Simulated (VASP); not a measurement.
# PbSeO: single point with LDA

System: PbSeO, a slab with vacuum.

```
CELL_PARAMETERS angstrom
3.58562 0.00000 0.00000
-1.79281 3.10523 0.00000
0.00000 0.00000 29.55445
ATOMIC_POSITIONS crystal
Pb 0.00000 0.00000 0.31470
O 0.33333 0.66667 0.34557
Se 0.66667 0.33333 0.25329
```

- Program: VASP 6.6.1
- Task: single point
- Functional: LDA
- Potentials or basis: VASP PAW LDA potentials, release 64 (Pb_d, O, Se)
- Cutoff: 520 eV
- k mesh: 12 × 12 × 1
- Occupations: fermi-dirac, width 0.02 eV
- Spin: no spin polarisation

```
Largest force          : 0.031 eV/Å
Band gap on the k mesh : zero (bands 13 and 14 overlap by 0.39 eV)
```

Forces in eV/Å, atoms in the order of the input:
```
Pb   0.000  0.000 -0.024
O    0.000  0.000  0.031
Se   0.000  0.000 -0.007
```

Levels at points of the mesh, in eV from the Fermi level:
| k point | band 10 | band 11 | band 12 | band 13 | band 14 | band 15 | band 16 | band 17 |
| --- | --- | --- | --- | --- | --- | --- | --- | --- |
| (0.00, 0.00, 0.00) | -2.99 | -2.14 | -0.74 | 0.28 | 0.28 | 3.69 | 5.35 | 5.75 |
| (0.50, 0.00, 0.00) | -3.98 | -2.89 | -1.51 | -0.60 | -0.11 | 3.95 | 5.26 | 6.42 |

It took 2 min on 1 thread of Intel(R) Xeon(R) 6975P-C (Granite Rapids) (shared host), peak memory 0.42 GiB.

Caveat: spin-orbit coupling is left out, which moves the levels of the heavy elements.
